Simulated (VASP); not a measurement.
Here is a VASP 6.6.1 calculation.

INCAR

```
SYSTEM = SiO2
PREC = Accurate
ENCUT = 600
EDIFF = 1E-6
ISMEAR = 0
SIGMA = 0.05
LREAL = .False.
LASPH = .True.
NELM = 120
ALGO = Normal
ISIF = 2
LWAVE = .False.
LCHARG = .False.
NBANDS = 34
GGA_COMPAT = .False.
```

KPOINTS

```
Automatic mesh
0
Gamma
  6 6 4
  0 0 0
```

File POSCAR:

```
SiO2
1.0
    4.8649246827      0.0000000000      0.0000000000
   -2.4324623414      4.2131483627      0.0000000000
    0.0000000000      0.0000000000      5.3638530568
Si O
3 6
Direct
    0.4666747415     -0.0000404055      0.3334174628
   -0.0056794661      0.4605613035      0.6548412995
    0.5338030350      0.5394420955      0.0117412377
    0.4130919476      0.2698196169      0.2212123989
    0.7178005431      0.1324374841      0.5512775392
    0.8722114399      0.5948204335      0.8919725505
    0.2773025509      0.4051689788      0.7746710751
    0.1433048506      0.7301455449      0.4455068050
    0.5854198294      0.8676729038      0.1153596314
```

Potentials or basis: VASP PAW LDA potentials, release 64 (Si, O).

Run with:

```sh
$ cat potpaw_LDA.64/Si/POTCAR potpaw_LDA.64/O/POTCAR > POTCAR
$ mpirun -np 1 vasp_std > vasp.out
```

**Question.** What does it give for the band gap on the k mesh?

**Answer.** 5.55 eV (least direct gap 5.75 eV).

**Question.** Estimate the largest force.

**Answer.** 3.180 eV/Å.

**Question.** Estimate the pressure.

**Answer.** 1.1 GPa.

Stress tensor (GPa, compression positive):
```
-2.58  0.04  0.01
 0.04  5.14 -0.80
 0.01 -0.80  0.62
```

Caveat: the cell differs from its parent crystal (atoms displaced along a vibrational mode); the stress differs along the axes, from -3 to 5 GPa; forces of over 1 eV/Å act on the atoms, so gaps and moduli don't describe the material at rest. A k mesh can miss the band edges.

Run time: the LDA single point behind this (9 atoms in its input) took 7.7 min of wall time on one MPI rank of virtual AMD Turin. The host was shared, so the time is rough.
